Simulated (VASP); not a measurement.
# ZnO (P1) in VASP: a series of runs

ZnO is run at these levels: PBE; tasks: single point.

All numbers are computed with VASP 6.6.1; they aren't measurements. Logs are shortened: lines on timing, memory, paths and dates and some standing lists are left out, and cuts for length are marked.

## (1) The cell of the first run

The typed cell holds 4 atoms: a = 3.279 Å, b = 3.279 Å, c = 5.293 Å, α = 90.00°, β = 90.00°, γ = 120.00°.

## (2) Single point, PBE (mode 4 frozen in at -0.192 Å and mode 12 at -0.025 Å (largest displacements))

INCAR reads:

```
SYSTEM = ZnO
ALGO = Normal
EDIFF = 1E-6
ENCUT = 520
GGA = PE
ISIF = 2
ISMEAR = 0
LASPH = .True.
LCHARG = .False.
LREAL = .False.
LWAVE = .False.
NBANDS = 26
NELM = 100
PREC = Accurate
SIGMA = 0.05
```

KPOINTS reads:

```
k-points
0
Gamma
  9 9 6
  0 0 0
```

POSCAR reads:

```
ZnO
1.0
    3.2790867922      0.0000000000      0.0000000000
   -1.6395433961      2.8397724632      0.0000000000
    0.0000000000      0.0000000000      5.2928719384
Zn O
2 2
Direct
    0.2747804458      0.6666666667      0.0017351411
    0.7252195542      0.3333333333      0.5012266207
    0.3803326631      0.6666666667      0.3759524655
    0.6196673369      0.3333333333      0.8852857727
```

Potentials or basis: VASP PAW PBE potentials, release 64 (Zn, O).

Command:

```console
> cat potpaw_PBE.64/Zn/POTCAR potpaw_PBE.64/O/POTCAR > POTCAR
> mpirun -np 1 vasp_std > vasp.out
```

OUTCAR:

```text
SYSTEM = ZnO
   EDIFF = 1E-6
   ENCUT = 520
   GGA = PE
   ISIF = 2
   ISMEAR = 0
   LASPH = .True.
   LREAL = .False.
   NELM = 100
   PREC = Accurate

 ion  position               nearest neighbor table
   1  0.275  0.667  0.002-   4 1.96   4 1.99   3 2.01   4 2.02
   2  0.725  0.333  0.501-   3 1.98   3 2.01   3 2.04   4 2.06
   3  0.380  0.667  0.376-   2 1.98   2 2.01   1 2.01   2 2.04
   4  0.620  0.333  0.885-   1 1.96   1 1.99   1 2.02   2 2.06

  LATTYP: Found a hexagonal cell.
 ALAT       =     3.2790867922
 C/A-ratio  =     1.6141298702

  Lattice vectors:

 A1 = (   3.2790867922,   0.0000000000,   0.0000000000)
 A2 = (  -1.6395433961,   2.8397724632,   0.0000000000)
 A3 = (   0.0000000000,   0.0000000000,   5.2928719384)

Analysis of symmetry for initial positions (statically):
=====================================================================
 Subroutine PRICEL returns:
 Original cell was already a primitive cell.

 Routine SETGRP: Setting up the symmetry group for a
 hexagonal supercell.

 Subroutine GETGRP returns: Found  1 space group operations
 (whereof  1 operations were pure point group operations)
 out of a pool of 24 trial point group operations.

The static configuration has the point symmetry C_1 .

Analysis of symmetry for dynamics (positions and initial velocities):
=====================================================================
 Subroutine PRICEL returns:
 Original cell was already a primitive cell.

 Routine SETGRP: Setting up the symmetry group for a
 hexagonal supercell.

 Subroutine GETGRP returns: Found  1 space group operations
 (whereof  1 operations were pure point group operations)
 out of a pool of 24 trial point group operations.

The dynamic configuration has the point symmetry C_1 .

 Subroutine INISYM returns: Found  1 space group operations
 (whereof  1 operations are pure point group operations),
 and found     1 'primitive' translations

----------------------------------------------------------------------------------------

                                     Primitive cell

  volume of cell :      49.2865

  direct lattice vectors                    reciprocal lattice vectors
     3.279086792  0.000000000  0.000000000     0.304962956  0.176070445  0.000000000
[... 81 lines left out ...]
   PREC   = accura    normal or accurate (medium, high low for compatibility)
   ISTART =      0    job   : 0-new  1-cont  2-samecut
   ICHARG =      2    charge: 1-file 2-atom 10-const
   ISPIN  =      1    spin polarized calculation?
   LNONCOLLINEAR =      F non collinear calculations
   LSORBIT =      F    spin-orbit coupling
   LASPH  =      T    aspherical Exc in radial PAW
   ENCUT  =  520.0 eV  38.22 Ry    6.18 a.u.   6.10  6.10  9.84*2*pi/ulx,y,z
   NELM   =    100;   NELMIN=  2; NELMDL= -5     # of ELM steps
   EDIFF  = 0.1E-05   stopping-criterion for ELM
   LREAL  =      F    real-space projection
   EDIFFG = 0.1E-04   stopping-criterion for IOM
   NSW    =      0    number of steps for IOM
   IBRION =     -1    ionic relax: 0-MD 1-quasi-New 2-CG
   NFREE  =      0    steps in history (QN), initial steepest desc. (CG)
   ISIF   =      2    stress and relaxation
   ISYM   =      2    0-nonsym 1-usesym 2-fastsym
   POTIM  = 0.5000    time-step for ionic-motion
   TEBEG  =    0.0;   TEEND  =   0.0 temperature during run
   PSTRESS=    0.0 pullay stress
   NELECT =      36.0000    total number of electrons
   NUPDOWN=      -1.0000    fix difference up-down
   EMIN   =  10.00;   EMAX   =-10.00  energy-range for DOS
   EFERMI =   0.00;   METHOD = LEGACY
   ISMEAR =     0;   SIGMA  =   0.05  broadening in eV -4-tet -1-fermi 0-gaus
   EFERMI_NEDOS =   21; number of points for ismear=-14 and -15
   IALGO  =     38    algorithm
   IMIX   =      4    mixing-type and parameters
     AMIX     =   0.40;   BMIX     =  1.00
     AMIX_MAG =   1.60;   BMIX_MAG =  1.00
  volume/ion in A,a.u.               =      12.32        83.15
  Fermi-wavevector in a.u.,A,eV,Ry     =   1.474347  2.786112 29.574972  2.173699
  Thomas-Fermi vector in A             =   2.589129
   LORBIT       =      0    0 simple, 1 ext, 2 COOP (PROOUT), +10 PAW based schemes
   GGA     = PE    functional components
   LHFCALC =     F    Hartree Fock is set to
   AEXX    =    0.0000 exact exchange contribution
   IVDW    =     0    specifies the selected vdW correction
   LEPSILON=     F    determine dielectric tensor
   LRPA    =     F    only Hartree local field effects (RPA)
 non-spin polarized calculation
 Gauss-broadening in eV      SIGMA  =   0.05
  energy-cutoff  :      520.00
  volume of cell :       49.29
 maximum number of plane-waves:      1350
   NGX = 13   NGY = 13   NGZ = 19

 number of electron      36.0000020 magnetization

 Free energy of the ion-electron system (eV)
  ---------------------------------------------------
  ext. energy  EPLUGINS =         0.00000000
  ---------------------------------------------------
  free energy    TOTEN  =       -17.76652096 eV

  energy without entropy =      -17.76652096  energy(sigma->0) =      -17.76652096

 E-fermi :   1.1360     XC(G=0): -10.7436

 val. band max:        0.8814614979   @ k =   0.0000   0.0000   0.0000
 cond. band min:       1.5825445912   @ k =   0.0000   0.0000   0.0000
 fundamental gap:      0.7010830932
 Fermi energy:         1.1360198712

 k-point     1 :       0.0000    0.0000    0.0000
  band No.  band energies     occupation
      1     -16.8969      2.00000
      2     -16.2141      2.00000
      3      -4.7868      2.00000
      4      -4.7106      2.00000
      5      -4.5851      2.00000
      6      -4.5038      2.00000
[... 685 lines left out ...]
     25      13.6344      0.00000
     26      14.6519      0.00000

 [... further k-points ...]
[... 5 lines left out ...]
  --------------------------------------------------------------------------------------
  -------------------------------------------------------------------------------------
  Total        0.0219849      0.2290736     -0.1244069      0.1621376      0.0049177      0.0857383
  in kB        0.7146721      7.4465956     -4.0441498      5.2706790      0.1598603      2.7871327
  external PRESSURE =       1.3723726 kB  Pullay stress =       0.0000000 kB

 VOLUME and BASIS-vectors are now :
 -----------------------------------------------------------------------------
  energy-cutoff  :      520.00
  volume of cell :       49.29
      direct lattice vectors                 reciprocal lattice vectors
     3.279086792  0.000000000  0.000000000     0.304962956  0.176070445  0.000000000
    -1.639543396  2.839772463  0.000000000     0.000000000  0.352140889  0.000000000
     0.000000000  0.000000000  5.292871938     0.000000000  0.000000000  0.188933345

 POSITION                                       TOTAL-FORCE (eV/Angst)
 -----------------------------------------------------------------------------------
     -0.19200      1.89318      0.00918         0.385287      0.045480      0.053443
      1.83154      0.94659      2.65293        -0.413052     -0.045751      0.173089
      0.15411      1.89318      1.98987        -0.055722      0.045464      0.239284
      1.48543      0.94659      4.68570         0.083486     -0.045193     -0.465815
 -----------------------------------------------------------------------------------
    total drift:                               -0.000099      0.000024     -0.000841

  FREE ENERGIE OF THE ION-ELECTRON SYSTEM (eV)
  ---------------------------------------------------
  free  energy   TOTEN  =       -17.7665209616 eV

  energy  without entropy=      -17.7665209616  energy(sigma->0) =      -17.76652096
```

Wall time 2.1 min (1 thread of Intel Xeon Platinum 8488C (Sapphire Rapids), shared host); peak memory 0.36 GiB.

Results:

- Free energy: -17.7665 eV
- Pressure: 0.1 GPa
- Largest force: 0.475 eV/Å
- Band gap on the k mesh: 0.70 eV, direct

Forces in eV/Å, atoms in the order of the input:
```
Zn   0.385  0.045  0.053
Zn  -0.413 -0.046  0.173
O   -0.056  0.045  0.239
O    0.083 -0.045 -0.466
```

Caveat: the cell differs from its parent crystal (mode 4 frozen in at -0.192 Å and mode 12 at -0.025 Å (largest displacements)).

(Continued in part 2 of 2.)
